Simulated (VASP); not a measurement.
Ge2Sb2Te5, 9 atoms in the cell. The structure is trigonal, space group P-3m1 (No. 164). The conventional cell has a = 4.264 Å, b = 4.264 Å, c = 20.066 Å, α = 90.00°, β = 90.00°, γ = 120.00°. Ge (site symmetry 3m) has 6 Te at 2.84 to 3.32 Å within 3.7 Å. Sb (site symmetry 3m) has 6 Te at 3.02 to 3.19 Å within 4.0 Å. Te (site symmetry -3m) has 6 Sb at 3.19 Å and 6 Te at 4.26 Å within 4.3 Å. Within 4.0 Å of Te (site symmetry 3m) lie 3 Sb at 3.02 Å and 3 Ge at 3.32 Å. Within 3.7 Å of Te (site symmetry 3m) lie 3 Ge at 2.84 Å.  This cell differs from its parent crystal: the distance across one plane changed.

* Program: VASP 6.6.1
* Task: single point
* Functional: PBE
* Potentials or basis: VASP PAW PBE potentials, release 64 (Ge_d, Sb, Te)
* Cutoff: 520 eV
* k mesh: 11 × 11 × 3
* Occupations: gaussian, width 0.15 eV
* Spin: no spin polarisation
* Dipole correction: no
* Further INCAR settings: ALGO = Normal; EDIFF = 1e-06; NBANDS = 44

Potentials or basis: VASP PAW PBE potentials, release 64 (Ge_d, Sb, Te).

Run with:

```console
$ cat potpaw_PBE.64/Ge_d/POTCAR potpaw_PBE.64/Sb/POTCAR potpaw_PBE.64/Te/POTCAR > POTCAR
$ mpirun -np 1 vasp_std > vasp.out
```

Hardware: 1 thread of Intel(R) Xeon(R) Processor (Emerald Rapids), on a shared host.

Estimate the wall time of this run.

Run time: 14 min on 1 thread of Intel(R) Xeon(R) Processor (Emerald Rapids), with other jobs on the host, peak memory 0.76 GiB. Counts: scf iterations 18, k points 42.
